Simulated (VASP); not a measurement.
A run of VASP 6.6.1 is set up as follows.

INCAR

```
SYSTEM = Si2P
PREC = Accurate ; ENCUT = 500
EDIFF = 1E-6 ; ISMEAR = 0
SIGMA = 0.1 ; LREAL = .False.
LASPH = .True. ; NELM = 120
ALGO = Normal ; ISIF = 2
LWAVE = .False. ; LCHARG = .False.
GGA = PE ; NBANDS = 38
GGA_COMPAT = .False.
```

Contents of KPOINTS:

```
Automatic mesh
0
Gamma
  4 2 1
  0 0 0
```

The input POSCAR:

```
Si2P
1.0
    1.8327503034     -3.1744929980      0.0088227013
   -5.4339258303     -3.1377102478      0.0128299960
    0.0050932498      0.0361002211    -12.5250011833
Si P
8 4
Direct
    0.4961929400      0.8323822890      0.7756500086
   -0.0038224889      0.3322042324      0.7749152927
    1.0038696241      0.6674351451      0.2245544240
    0.5037911897      0.1679584271      0.2248790763
    0.4992839908      0.8327769249      0.9647691118
   -0.0004169197      0.3320999098      0.9639808993
    1.0004395094      0.6670521433      0.0354611285
    0.5007313891      0.1680703825      0.0358087663
    0.9948485590      0.6658860983      0.6974791199
    0.4949344983      0.1651903446      0.6970713502
    0.5050964803      0.8343733589      0.3024518719
    0.0050512280      0.3345707443      0.3029789508
```

Potentials or basis: VASP PAW PBE potentials, release 64 (Si, P).

Run with:

```sh
$ cat potpaw_PBE.64/Si/POTCAR potpaw_PBE.64/P/POTCAR > POTCAR
$ mpirun -np 1 vasp_std > vasp.out
```

Estimate the band gap on the k mesh.

0.68 eV.

Estimate the pressure.

-0.1 GPa.

Forces in eV/Å, atoms in the order of the input:
```
Si  -0.005  0.001  0.026
Si   0.001  0.000  0.010
Si  -0.002  0.001 -0.019
Si   0.002  0.001 -0.016
Si   0.003  0.003  0.001
Si  -0.003  0.001 -0.025
Si  -0.003 -0.004  0.004
Si   0.003  0.000  0.021
P    0.005 -0.001 -0.012
P    0.000 -0.001 -0.017
P    0.000  0.000  0.008
P   -0.001  0.000  0.020
```

Caveat: the k points lie up to 0.50 Å⁻¹ apart. A k mesh can miss the band edges.

Run time: the PBE single point behind this (12 atoms in its input) took 3.1 min of wall time on one MPI rank of Intel Xeon 8481C. The host was shared with other jobs, which can slow a run.
